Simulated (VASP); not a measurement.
# MoSeS (g.b) in VASP: single point with PBEsol+D3(BJ)

Aim: the single point of MoSeS (g.b) with PBEsol+D3(BJ).

Everything below comes from runs of VASP 6.6.1. Logs are shortened: lines on timing, memory, paths and dates and some standing lists are left out, and cuts for length are marked.

**1. The cell of the first run**

The cell holds a slab with vacuum, 3 atoms: a = 3.150 Å, b = 3.150 Å, c = 24.540 Å, α = 90.00°, β = 90.00°, γ = 120.00°.

**2. Single point, PBEsol+D3(BJ)**

Input file INCAR:

```
ALGO = Normal ; DIPOL = 0.5 0.5 0.619
EDIFF = 1E-6 ; ENCUT = 400
GGA = PS ; GGA_COMPAT = False
IDIPOL = 3 ; ISIF = 2
ISMEAR = 0 ; IVDW = 12
LASPH = True ; LCHARG = False
LDIPOL = True ; LREAL = False
LWAVE = False ; NBANDS = 20
NELM = 120 ; NELMDL = -8
PREC = Accurate ; SIGMA = 0.04
```

Input file KPOINTS:

```
k-points
0
Gamma
  12 12 1
```

Input file POSCAR:

```
MoSeS
1.0
    3.1497305577      0.0000000000      0.0000000000
   -1.5748652788      2.7277466780      0.0000000000
    0.0000000000      0.0000000000     24.5400000000
S Mo Se
1 1 1
Direct
    0.3333333333      0.6666666667      0.5541199277
    0.6666666667      0.3333333333      0.6167942169
    0.3333333333      0.6666666667      0.6865678200
```

Potentials or basis: VASP PAW PBE potentials, release 64 (S, Mo_sv, Se).

Launch:

```
$ cat potpaw_PBE.64/S/POTCAR potpaw_PBE.64/Mo_sv/POTCAR potpaw_PBE.64/Se/POTCAR > POTCAR
$ mpirun -np 1 vasp_std > vasp.out
```

OUTCAR:

```text
EDIFF = 1E-6
   ENCUT = 400
   GGA = PS
   ISIF = 2
   ISMEAR = 0
   IVDW = 12
   LASPH = True
   LREAL = False
   NELM = 120
   NELMDL = -8
   PREC = Accurate
 IVDW          = 12

 ion  position               nearest neighbor table
   1  0.333  0.667  0.554-   2 2.38   2 2.38   2 2.38
   2  0.667  0.333  0.617-   1 2.38   1 2.38   1 2.38   3 2.50   3 2.50   3 2.50
   3  0.333  0.667  0.687-   2 2.50   2 2.50   2 2.50

  LATTYP: Found a hexagonal cell.
 ALAT       =     3.1497305577
 C/A-ratio  =     7.7911426233

  Lattice vectors:

 A1 = (   3.1497305577,   0.0000000000,   0.0000000000)
 A2 = (  -1.5748652788,   2.7277466780,   0.0000000000)
 A3 = (   0.0000000000,   0.0000000000,  24.5400000000)

Analysis of symmetry for initial positions (statically):
=====================================================================
 Subroutine PRICEL returns:
 Original cell was already a primitive cell.

 Routine SETGRP: Setting up the symmetry group for a
 hexagonal supercell.

 Subroutine GETGRP returns: Found  6 space group operations
 (whereof  6 operations were pure point group operations)
 out of a pool of 24 trial point group operations.

The static configuration has the point symmetry C_3v.

Analysis of symmetry for dynamics (positions and initial velocities):
=====================================================================
 Subroutine PRICEL returns:
 Original cell was already a primitive cell.

 Routine SETGRP: Setting up the symmetry group for a
 hexagonal supercell.

 Subroutine GETGRP returns: Found  6 space group operations
 (whereof  6 operations were pure point group operations)
 out of a pool of 24 trial point group operations.

The dynamic configuration has the point symmetry C_3v.

 Subroutine INISYM returns: Found  6 space group operations
 (whereof  6 operations are pure point group operations),
 and found     1 'primitive' translations

----------------------------------------------------------------------------------------

                                     Primitive cell

  volume of cell :     210.8395

  direct lattice vectors                    reciprocal lattice vectors
     3.149730558  0.000000000  0.000000000     0.317487474  0.183301479  0.000000000
    -1.574865279  2.727746678  0.000000000     0.000000000  0.366602958  0.000000000
     0.000000000  0.000000000 24.540000000     0.000000000  0.000000000  0.040749796

  length of vectors
     3.149730558  3.149730558 24.540000000     0.366602958  0.366602958  0.040749796

[... 82 lines left out ...]
   ISIF   =      2    stress and relaxation
   ISYM   =      2    0-nonsym 1-usesym 2-fastsym
   POTIM  = 0.5000    time-step for ionic-motion
   TEBEG  =    0.0;   TEEND  =   0.0 temperature during run
   PSTRESS=    0.0 pullay stress
   NELECT =      26.0000    total number of electrons
   NUPDOWN=      -1.0000    fix difference up-down
   EMIN   =  10.00;   EMAX   =-10.00  energy-range for DOS
   EFERMI =   0.00;   METHOD = LEGACY
   ISMEAR =     0;   SIGMA  =   0.04  broadening in eV -4-tet -1-fermi 0-gaus
   EFERMI_NEDOS =   21; number of points for ismear=-14 and -15
   IALGO  =     38    algorithm
   IMIX   =      4    mixing-type and parameters
     AMIX     =   0.40;   BMIX     =  1.00
     AMIX_MAG =   1.60;   BMIX_MAG =  1.00
  volume/ion in A,a.u.               =      70.28       474.27
  Fermi-wavevector in a.u.,A,eV,Ry     =   0.814858  1.539858  9.034181  0.663994
  Thomas-Fermi vector in A             =   1.924841
   LORBIT       =      0    0 simple, 1 ext, 2 COOP (PROOUT), +10 PAW based schemes
   GGA     = PS    functional components
   LHFCALC =     F    Hartree Fock is set to
   AEXX    =    0.0000 exact exchange contribution
   IVDW    =    12    specifies the selected vdW correction
   LEPSILON=     F    determine dielectric tensor
   LRPA    =     F    only Hartree local field effects (RPA)
 non-spin polarized calculation
 Gauss-broadening in eV      SIGMA  =   0.04
  energy-cutoff  :      400.00
  volume of cell :      210.84
 maximum number of plane-waves:      3855
 NGX is ok and might be reduce to    24
   NGX = 11   NGY = 11   NGZ = 81

 dipolmoment           0.000000      0.000000      0.000019 electrons x Angstroem

 number of electron      25.9999999 magnetization

 dipolmoment           0.000000      0.000000     -0.033980 electrons x Angstroem

 Free energy of the ion-electron system (eV)
  ---------------------------------------------------
  ext. energy  EPLUGINS =         0.00000000
  ---------------------------------------------------
  free energy    TOTEN  =       -22.45257983 eV

  energy without entropy =      -22.45257983  energy(sigma->0) =      -22.45257983

 E-fermi :  -2.1991     XC(G=0):  -3.2925

 val. band max:       -2.3886700230   @ k =   0.3333   0.3333   0.0000
 cond. band min:      -0.7037639062   @ k =   0.1667   0.1667   0.0000
 fundamental gap:      1.6849061168
 Fermi energy:        -2.1991436043

 k-point     1 :       0.0000    0.0000    0.0000
  band No.  band energies     occupation
      1     -63.0028      2.00000
      2     -37.2611      2.00000
      3     -36.9515      2.00000
      4     -36.9515      2.00000
      5     -16.9503      2.00000
      6     -15.5679      2.00000
[... 426 lines left out ...]
     19       4.7838      0.00000
     20       7.0811      0.00000

------------------------ aborting loop because EDIFF is reached ----------------------------------------

 vacuum level on the upper side and lower side of the slab       (xc-potential included)        -0.357         0.341

 Edisp (eV)   -0.82427

 E8    (eV) :    -0.5520

  FORCE on cell =-STRESS in cart. coord.  units (eV):
  Direction    XX          YY          ZZ          XY          YZ          ZX
  --------------------------------------------------------------------------------------
  -------------------------------------------------------------------------------------
  Total       0.74852     0.74852     0.10847     0.00000     0.00000     0.00000
  in kB       5.68800     5.68800     0.82427     0.00000     0.00000     0.00000
  external pressure =        4.07 kB  Pullay stress =        0.00 kB

 VOLUME and BASIS-vectors are now :
 -----------------------------------------------------------------------------
  energy-cutoff  :      400.00
  volume of cell :      210.84
      direct lattice vectors                 reciprocal lattice vectors
     3.149730558  0.000000000  0.000000000     0.317487474  0.183301479  0.000000000
    -1.574865279  2.727746678  0.000000000     0.000000000  0.366602958  0.000000000
     0.000000000  0.000000000 24.540000000     0.000000000  0.000000000  0.040749796

 POSITION                                       TOTAL-FORCE (eV/Angst)
 -----------------------------------------------------------------------------------
     -0.00000      1.81850     13.59810        -0.000000     -0.000000     -0.050015
      1.57487      0.90925     15.13613         0.000000     -0.000000     -0.037149
     -0.00000      1.81850     16.84837        -0.000000      0.000000      0.087163
 -----------------------------------------------------------------------------------
    total drift:                               -0.000000      0.000000     -0.000034

  FREE ENERGIE OF THE ION-ELECTRON SYSTEM (eV)
  ---------------------------------------------------
  free  energy   TOTEN  =       -23.2768507147 eV

  energy  without entropy=      -23.2768507147  energy(sigma->0) =      -23.27685071

 vacuum level on the upper side and lower side of the slab         2.852         3.568
```

stdout:

```text
POSCAR found type information on POSCAR S MoSe
 POSCAR found :  3 types and       3 ions
 scaLAPACK will be used
 -----------------------------------------------------------------------------
|                                                                             |
|                                                                             |
|     You enforced a specific xc type in the INCAR file but a different       |
|     I HOPE YOU KNOW WHAT YOU ARE DOING!                                     |
|                                                                             |
 -----------------------------------------------------------------------------

 LDA part: xc-table for (Slater+PW92), standard interpolation
 POSCAR, INCAR and KPOINTS ok, starting setup
 FFT: planning ... GRIDC
 FFT: planning ... GRID_SOFT
 FFT: planning ... GRID
 WAVECAR not read
 entering main loop
```

It took 95 s on 1 thread of Intel Xeon 6975P-C, shared host; peak memory 0.3 GiB.

What came out:

| Quantity | Value |
| --- | --- |
| Free energy | -23.2769 eV |
| Largest force | 0.087 eV/Å |
| Band gap on the k mesh | 1.68 eV, indirect (least direct gap 1.90 eV) |
| Dispersion energy per atom | -0.275 eV |

Forces in eV/Å, atoms in the order of the input:
```
S    0.000  0.000 -0.050
Mo   0.000  0.000 -0.037
Se   0.000  0.000  0.087
```

Levels at points of the mesh, in eV from the valence-band top:
```tsv
k point	band 10	band 11	band 12	band 13	band 14	band 15	band 16	band 17
(0.00, 0.00, 0.00)	-2.20	-1.05	-1.05	-0.27	3.08	3.08	3.47	3.47
(0.50, 0.00, 0.00)	-2.99	-2.08	-0.70	-0.53	2.43	2.75	3.85	4.45
```

Caveat: the PAW data sets were made with another functional, which shifts forces and pressure a little.
